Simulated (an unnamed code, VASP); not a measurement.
**K in VASP and in the unnamed code**

```
K
1.0
    -2.45500    2.45500    2.45500
     2.45500   -2.45500    2.45500
     2.45500    2.45500   -2.45500
K
1
Direct
  0.00000 0.00000 0.00000
```

Alike in both runs: task single point; functional LDA; k mesh 15 × 15 × 15; occupations fermi-dirac, width 0.1 eV; no spin polarisation.

|  | VASP | unnamed code |
| --- | --- | --- |
| version | VASP 6.6.1 | unnamed code |
| potentials or method | VASP PAW LDA potentials, release 64 (K_sv), cutoff 520 eV | plane waves (420 eV) with PAW, scalar-relativistic |
| valence electrons in the cell | 9 | 9 |

|  | VASP | unnamed code | unnamed code less VASP |
| --- | --- | --- | --- |
| pressure (GPa) | 0.4 | 0.4 | +0.02 |

LDA's correlation is that of Perdew and Zunger in VASP and of Perdew and Wang (1992) in the unnamed code.
